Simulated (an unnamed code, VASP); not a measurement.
## Ti in VASP and in the unnamed code

INCAR

```
SYSTEM = Ti
  ALGO = Normal
  EDIFF = 1E-6
  ENCUT = 520
  GGA = PE
  ISIF = 2
  ISMEAR = -1
  ISPIN = 2
  LASPH = .TRUE.
  LCHARG = .FALSE.
  LMAXMIX = 4
  LORBIT = 11
  LREAL = .FALSE.
  LWAVE = .FALSE.
  MAGMOM = 1.648 1.648
  NBANDS = 23
  NELM = 150
  PREC = Accurate
  SIGMA = 0.05
```

File KPOINTS:

```
k-points
0
G
  15 15 15
  0 0 0
```

The input POSCAR:

```
Ti
1.0
    0.0000000000      3.0155588838      3.0155588838
    3.0155588838      0.0000000000      3.0155588838
    3.0155588838      3.0155588838      0.0000000000
Ti
2
Direct
    0.1250000000      0.1250000000      0.1250000000
    0.8750000000      0.8750000000      0.8750000000
```

Input for the unnamed code:

```yaml
crystal:
  lattice:
    - [0.0, 3.0155588838, 3.0155588838]
    - [3.0155588838, 0.0, 3.0155588838]
    - [3.0155588838, 3.0155588838, 0.0]
  atoms:
    - { symbol: Ti, position: [0.125, 0.125, 0.125], spin: 1.648 }
    - { symbol: Ti, position: [0.875, 0.875, 0.875], spin: 1.648 }
hamiltonian:
  xc: pbe
  pseudopotentials:
    kind: paw
    paw:
      Ti: "pseudopotentials/Ti.paw"
basis:
  ecutwfc: 420
  fft_grid_basis: typed
kpoints:
  mp_grid: { grid: [15, 15, 15], shift: [0, 0, 0] }
magnetization:
  spin_polarized: true
scf:
  occupations: { method: fermi_dirac, width: 0.05 }
```

Alike in both runs: task single point; functional PBE; k mesh 15 × 15 × 15; occupations fermi-dirac, width 0.05 eV; collinear spin.

```csv
,VASP,unnamed code
version,VASP 6.6.1,unnamed code
potentials or method,"VASP PAW PBE potentials, release 64 (Ti_sv)","plane waves (420 eV) with PAW, scalar-relativistic"
plane-wave cutoff (eV),520,420
valence electrons in the cell,24,24
```

|  | VASP | unnamed code | unnamed code less VASP |
| --- | --- | --- | --- |
| net moment per atom (μB) | 2.28 | 2.28 | -0.003 |
| size of the moment on the site where the two differ most (μB) | 1.76 | 1.64 | -0.111 |

Site moments also hang on the region over which each program counts them.
